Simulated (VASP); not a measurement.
Set up this calculation in VASP 6.6.1, as the native input.

```yaml
Task: single point
Functional: PBE
Potentials_or_basis: VASP PAW PBE potentials, release 64 (Hf_pv, B)
Cutoff: 500 eV
k_mesh: 8 × 8 × 8
Occupations: gaussian, width 0.05 eV
Spin: non-collinear spin, zero start, spin-orbit coupling
Starting_moments: "[[0.0, 0.0, 0.0], [0.0, 0.0, 0.0]] μB"
Dipole_correction: no
Further_INCAR_settings: ALGO = Normal; EDIFF = 1e-06; NBANDS = 25
```

The structure of HfB lies in POSCAR:

```
HfB
1.0
    0.0000000000      2.3478761557      2.3478761557
    2.3478761557      0.0000000000      2.3478761557
    2.3478761557      2.3478761557      0.0000000000
Hf B
1 1
Direct
    0.5000000000      0.5000000000      0.5000000000
    0.0000000000      0.0000000000      0.0000000000
```

One way to write it, as run:

INCAR

```
SYSTEM = HfB
  ALGO = Normal
  EDIFF = 1E-6
  ENCUT = 500
  GGA = PE
  GGA_COMPAT = .False.
  ISIF = 2
  ISMEAR = 0
  LASPH = .True.
  LCHARG = .False.
  LMAXMIX = 4
  LNONCOLLINEAR = .True.
  LORBIT = 11
  LORBMOM = .True.
  LREAL = .False.
  LSORBIT = .True.
  LWAVE = .False.
  MAGMOM = 0 0 0 0 0 0
  NBANDS = 25
  NELM = 200
  PREC = Accurate
  SIGMA = 0.05
```

KPOINTS

```
k-points
0
Gamma
  8 8 8
  0 0 0
```

Potentials or basis: VASP PAW PBE potentials, release 64 (Hf_pv, B).

Command:

```sh
$ cat potpaw_PBE.64/Hf_pv/POTCAR potpaw_PBE.64/B/POTCAR > POTCAR
$ mpirun -np 1 vasp_ncl > vasp.out
```

Results of the run:

| Property | Result |
| --- | --- |
| Pressure | 17.7 GPa |
| Net moment | 0.00 μB per cell |
| Valence electrons inside the program's atomic spheres | Hf 8.80; B 1.90 |

Caveat: the cell stands under pressure.

Run time: 34 s on 1 thread of AMD EPYC (Zen 4) (shared host), peak memory 0.18 GiB.
